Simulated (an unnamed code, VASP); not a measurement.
## One calculation of La3Hf, two programs

```
Hf La
1.0
     5.07854    0.00000    0.00000
     0.00000    5.07854    0.00000
     0.00000    0.00000    5.07854
Hf La
1 3
Direct
  0.00000 0.00000 0.00000
  0.50000 0.50000 0.00000
  0.50000 0.00000 0.50000
  0.00000 0.50000 0.50000
```

Alike in both runs: task single point; functional PBE; k mesh 5 × 5 × 5; occupations fermi-dirac, width 0.05 eV; no spin polarisation.

```csv
,VASP,unnamed code
version,VASP 6.6.1,unnamed code
potentials or method,"VASP PAW PBE potentials, release 64 (Hf_pv, La)",unnamed-code PAW
plane-wave cutoff (eV),520,420
valence electrons in the cell,43,59
```

|  | VASP | unnamed code | unnamed code less VASP |
| --- | --- | --- | --- |
| gap on the k mesh at the Fermi level (eV) | none | none | - |
| pressure (GPa) | -0.8 | -0.8 | +0.01 |

A gap of «none» marks a metal or a gap that the smearing closes. VASP's potentials hold 43 valence electrons a cell and the unnamed code's 59, so a difference there can come from the potentials and not from the codes.

Neither program's run includes spin-orbit coupling.

Time and hardware:

|  | VASP | unnamed code |
| --- | --- | --- |
| wall time | not given | 2.2 s |
| run on | 1 core | 2 threads |
| processor | Intel Xeon Platinum 8259CL (Skylake/Cascade Lake) | Arm Neoverse V1 |
| launch command | `mpirun -np 1 vasp_std > vasp.out` | `dft run input.yaml --threads 2 --pin off --max-ram 5120MiB --backend cpu --events-out ev --progress --plain --runs-dir out` |

Each time is that of a single run on a host shared with other jobs, which can slow it. A run may also have computed things that aren't shown. The unnamed code was a development build. These times show the scale of the cost.
